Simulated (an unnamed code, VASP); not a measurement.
**HgTe in VASP and in the unnamed code**

Contents of INCAR:

```
PREC     = Accurate       # precision mode
ENCUT    = 520            # plane-wave cutoff, eV
EDIFF    = 1E-6           # SCF threshold, eV
ISMEAR   = -1             # smearing method
SIGMA    = 0.1            # smearing width, eV
LREAL    = F              # projectors in reciprocal space
LASPH    = T              # aspherical terms in the spheres
NELM     = 60             # most SCF steps
ALGO     = Normal         # electronic algorithm
ISIF     = 2              # what is computed and relaxed
LWAVE    = F              # write WAVECAR
LCHARG   = T              # write CHGCAR
GGA      = CA             # functional
LELF     = T              # ELF
LVHAR    = T            
NBANDS   = 26             # bands
```

Contents of KPOINTS:

```
regular mesh
0
Gamma
  4 4 4
```

File POSCAR:

```
HgTe
1.0
    2.9925180000     -3.4669290000      0.0000000000
    2.9925180000      3.4669290000      0.0000000000
    0.0000000000      0.0000000000      5.7981570000
Hg Te
2 2
Direct
    0.3430500000      0.6569500000      0.7500000000
    0.6569500000      0.3430500000      0.2500000000
    0.7889860843      0.2193680843      0.7500000000
    0.2151910000      0.7848090000      0.2500000000
```

Input for the unnamed code:

```yaml
crystal:
  lattice:
    - [2.992518, -3.466929, 0.0]
    - [2.992518, 3.466929, 0.0]
    - [0.0, 0.0, 5.798157]
  atoms:
    - { symbol: Hg, position: [0.34305, 0.65695, 0.75] }
    - { symbol: Hg, position: [0.65695, 0.34305, 0.25] }
    - { symbol: Te, position: [0.7889860843149481, 0.21936808431494814, 0.75] }
    - { symbol: Te, position: [0.215191, 0.784809, 0.25] }
kpoints:
  mp_grid:
    grid: [4, 4, 4]
hamiltonian:
  xc: lda
scf:
  occupations:
    method: fermi_dirac
output:
  forces: true
```

Alike in both runs: task single point; functional LDA; k mesh 4 × 4 × 4; no spin polarisation.

```csv
,VASP,unnamed code
version,VASP 6.6.1,unnamed code
potentials or method,"VASP PAW LDA potentials, release 64 (Hg, Te)","plane waves, PAW"
plane-wave cutoff (eV),520,420
occupations,"fermi-dirac, width 0.1 eV",fermi-dirac
valence electrons in the cell,36,72
```

```tsv
	VASP	unnamed code	unnamed code less VASP
rms of the force components (eV/Å)	0.090	0.097	+0.0078
```

LDA's correlation is that of Perdew and Zunger in VASP and of Perdew and Wang (1992) in the unnamed code. Atom by atom the forces differ by 0.009 eV/Å (rms over components). VASP's potentials hold 36 valence electrons a cell and the unnamed code's 72, so a difference there can come from the potentials and not from the codes.

Neither program's run includes spin-orbit coupling.

Run times:

- unnamed code: 8.8 s of wall time on 1 thread of an Arm Neoverse V2.

Each run was timed once on a host shared with other jobs, which can slow it. A time includes anything else that the run computed. The unnamed code was a development build.
